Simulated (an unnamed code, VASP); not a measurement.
MoSeS: VASP beside the unnamed code

Contents of INCAR:

```
PREC     = Accurate       # precision mode
ENCUT    = 400            # plane-wave cutoff, eV
EDIFF    = 1E-6           # SCF threshold, eV
ISMEAR   = 0              # smearing method
SIGMA    = 0.04           # smearing width, eV
LREAL    = False          # projectors in reciprocal space
LASPH    = True           # aspherical terms in the spheres
NELM     = 120            # most SCF steps
ALGO     = Normal         # electronic algorithm
ISIF     = 2              # what is computed and relaxed
LWAVE    = False          # write WAVECAR
LCHARG   = False          # write CHGCAR
LDIPOL   = True         
IDIPOL   = 3            
DIPOL    = 0.5 0.5 0.644
GGA      = PS             # functional
IVDW     = 12             # dispersion correction
NBANDS   = 20             # bands
GGA_COMPAT= False        
NELMDL   = -8
```

KPOINTS

```
regular mesh
0
Gamma
  12 12 1
```

Contents of POSCAR:

```
MoSeS
1.0
    3.1756117383      0.0000000000      0.0000000000
   -1.5878058692      2.7501604379      0.0000000000
    0.0000000000      0.0000000000     25.1298154914
S Mo Se
1 1 1
Direct
    0.3333333333      0.6666666667      0.5795587807
    1.0000000000      0.0000000000      0.6419433505
    0.3333333333      0.6666666667      0.7097080063
```

Input for the unnamed code:

```yaml
crystal:
  lattice:
    - [3.1756117383, 0.0, 0.0]
    - [-1.5878058692, 2.7501604379, 0.0]
    - [0.0, 0.0, 25.1298154914]
  atoms:
    - { symbol: S, position: [0.3333333333, 0.6666666667, 0.5795587807] }
    - { symbol: Mo, position: [1.0, 0.0, 0.6419433505] }
    - { symbol: Se, position: [0.3333333333, 0.6666666667, 0.7097080063] }
basis:
  ecutwfc: 420
kpoints:
  mp_grid: { grid: [12, 12, 1] }
hamiltonian:
  xc: pbesol
  dispersion: d3bj
  pseudopotentials: { kind: paw, paw: { folder: soft_1 } }
scf:
  occupations: { method: gaussian, width: 0.04 }
  n_extra_bands: 7
  max_iter: 160
output:
  forces: true
  eigenvalues: true
  write_density: true
  write_potential: true
  elf: true
  volumetric_format: npy
efield:
  axis: 3
  dipole_correction: true
```

Alike in both runs: task single point; functional PBEsol; dispersion D3(BJ); k mesh 12 × 12 × 1; occupations gaussian, width 0.04 eV; no spin polarisation.

|  | VASP | unnamed code |
| --- | --- | --- |
| version | VASP 6.6.1 | unnamed code |
| potentials or method | VASP PAW PBE potentials, release 64 (S, Mo_sv, Se), cutoff 400 eV | scalar-relativistic, plane waves, PAW |
| valence electrons in the cell | 26 | 36 |

The unnamed code gave:

| Property | Result |
| --- | --- |
| gap on the k mesh at the Fermi level (eV) | 1.67 |
| least direct gap on the mesh (eV) | 1.82 |
| rms of the force components (eV/Å) | 0.276 |

Problem. Which values does VASP return?

Solution. gap on the k mesh at the Fermi level (eV): 1.67; least direct gap on the mesh (eV): 1.82; rms of the force components (eV/Å): 0.284.

VASP's potentials were made for PBE, not for PBEsol, and the unnamed code warns of the same on its side. Atom by atom the forces differ by 0.023 eV/Å (rms over components). VASP's potentials hold 26 valence electrons a cell and the unnamed code's 36, so a difference there can come from the potentials and not from the codes.

How long it took:

- unnamed code: 10 s of wall time on 2 threads of an Intel Xeon Platinum 8259CL (Skylake/Cascade Lake), started by `dft run input.yaml --threads 2 --pin off --max-ram 5120MiB --backend cpu --events-out ev --progress --plain --runs-dir out`.

Each run was timed once on a shared host, so it is rough. A time includes anything else that the run computed. The unnamed code was a development build.
